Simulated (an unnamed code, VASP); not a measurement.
# One calculation of GaMo, two programs

INCAR

```
SYSTEM = GaMo
  PREC = Accurate
  ENCUT = 600
  EDIFF = 1E-6
  ISMEAR = 0
  SIGMA = 0.2
  LREAL = .FALSE.
  LASPH = .TRUE.
  NELM = 80
  ALGO = Normal
  ISIF = 3
  LWAVE = .FALSE.
  LCHARG = .FALSE.
  GGA = PE
  IBRION = 2
  NSW = 36
  EDIFFG = -0.08
```

The input KPOINTS:

```
Automatic mesh
0
G
  6 6 6
  0 0 0
```

The input POSCAR:

```
GaMo
1.0
    3.3784328200      0.0000000000      0.0000000000
    0.0000000000      3.3784328200      0.0000000000
    0.0000000000      0.0000000000      3.3784328200
Ga Mo
1 1
Direct
    0.0000000000      0.0000000000      0.0000000000
    0.5000000000      0.5000000000      0.5000000000
```

Input for the unnamed code:

```yaml
crystal:
  lattice:
    - [3.37843282, 0.0, 0.0]
    - [0.0, 3.37843282, 0.0]
    - [0.0, 0.0, 3.37843282]
  atoms:
    - { symbol: Ga, position: [0.0, 0.0, 0.0] }
    - { symbol: Mo, position: [0.5, 0.5, 0.5] }
basis:
  ecutwfc: 420
kpoints:
  mp_grid: { grid: [6, 6, 6] }
hamiltonian:
  xc: pbe
scf:
  occupations: { method: gaussian, width: 0.2 }
  lower_state_search: "off"
output:
  forces: true
  stress: true
  eigenvalues: true
relax:
  adjacent_minimum: "off"
  f_tol: 0.08
  max_steps: 16
  cell: { stress_tol: 0.8 }
```

Change from the starting cell: species swapped into the MgSn type (Pm-3m, No. 221).

Alike in both runs: task relaxation of cell and atoms; functional PBE; k mesh 6 × 6 × 6; occupations gaussian, width 0.2 eV; no spin polarisation.

```csv
,VASP,unnamed code
version,VASP 6.6.1,unnamed code
potentials or method,"VASP PAW PBE potentials, release 64 (Ga_d, Mo_sv), cutoff 600 eV","scalar-relativistic, plane waves, PAW"
valence electrons in the cell,27,27
```

|  | VASP | unnamed code | unnamed code less VASP |
| --- | --- | --- | --- |
| gap on the k mesh at the Fermi level, each at its own relaxed structure (eV) | none | none | - |
| relaxed volume (Å³/atom) | 15.29 | 15.25 | -0.039 |
| relaxed length of the cell vector where the two differ most in proportion (Å) | 3.127 | 3.125 | -0.0027 |

A gap of «none» marks a metal or a gap that the smearing closes.

Noted on VASP's run: the volume moved by over 15 %.

Cost of the runs:

|  | unnamed code | VASP |
| --- | --- | --- |
| wall time | 10 s | not given |
| run on | 1 thread | 1 core |
| processor | Intel Xeon at 2.5 GHz (Skylake/Cascade Lake) | Intel Xeon 8259CL |
| launch command | `dft run input.yaml --threads 1 --pin off --max-ram 2560MiB --backend cpu --events-out ev --progress --plain --runs-dir out` | `mpirun -np 1 vasp_std > vasp.out` |

Each time is that of a single run on a shared host, so it is rough. The unnamed code's time covers its whole relaxation, of 5 steps. The unnamed code was a development build. These times show the scale of the cost.
